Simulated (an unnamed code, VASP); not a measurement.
**One calculation of CsVCoN3, two programs**

```xyz
6
Lattice="5.6036 0.0000 0.0000 -2.8018 4.8528 0.0000 0.0000 0.0000 2.7860" Properties=species:S:1:pos:R:3 pbc="T T T"
Cs    2.8018    1.6176    0.0000
V     0.0000    3.2352    0.0000
Co    0.0000    0.0000    0.0000
N     1.3020    3.9869    1.3930
N    -1.3020    3.9869    1.3930
N     0.0000    1.7318    1.3930
```

Change from the starting cell: species swapped into the LaAlCuNi3 type (P-6m2, No. 187).

Alike in both runs: functional PBE; k mesh 6 × 6 × 12; occupations gaussian, width 0.1 eV; collinear spin.

The unnamed code relaxed the structure, and its values are those at the end. VASP's run is a single point on that final structure, the one shown.

|  | VASP | unnamed code |
| --- | --- | --- |
| version | VASP 6.6.1 | unnamed code |
| potentials or method | VASP PAW PBE potentials, release 64 (Cs_sv, V_sv, Co, N) | scalar-relativistic, plane waves, PAW |
| plane-wave cutoff (eV) | 520 | 420 |
| valence electrons in the cell | 46 | 54 |

```csv
,VASP,unnamed code,unnamed code less VASP
gap on the k mesh at the Fermi level (eV),none,none,-
pressure (GPa),0.7,0.0,-0.72
net moment per atom (μB),0.62,0.62,+0.005
size of the moment on the site where the two differ most (μB),0.23,0.18,-0.053
```

Site moments also hang on the region over which each program counts them. A gap of «none» marks a metal or a gap that the smearing closes. VASP's potentials hold 46 valence electrons a cell and the unnamed code's 54, so a difference there can come from the potentials and not from the codes.

Neither program's run includes spin-orbit coupling.

Time and hardware:

|  | unnamed code | VASP |
| --- | --- | --- |
| wall time | 167 s | not given |
| run on | 1 thread | 1 core |
| processor | Intel Xeon Platinum 8581C (Emerald Rapids) | Intel Xeon Platinum 8259CL (Skylake/Cascade Lake) |
| launch command | `dft run input.yaml --threads 1 --pin off --max-ram 2560MiB --backend cpu --events-out ev --progress --plain --runs-dir out` | `mpirun -np 1 vasp_std > vasp.out` |

Each run was timed once on a shared host, so it is rough. The unnamed code's time covers its whole relaxation, of 7 steps. The unnamed code was a development build. These times show the scale of the cost.
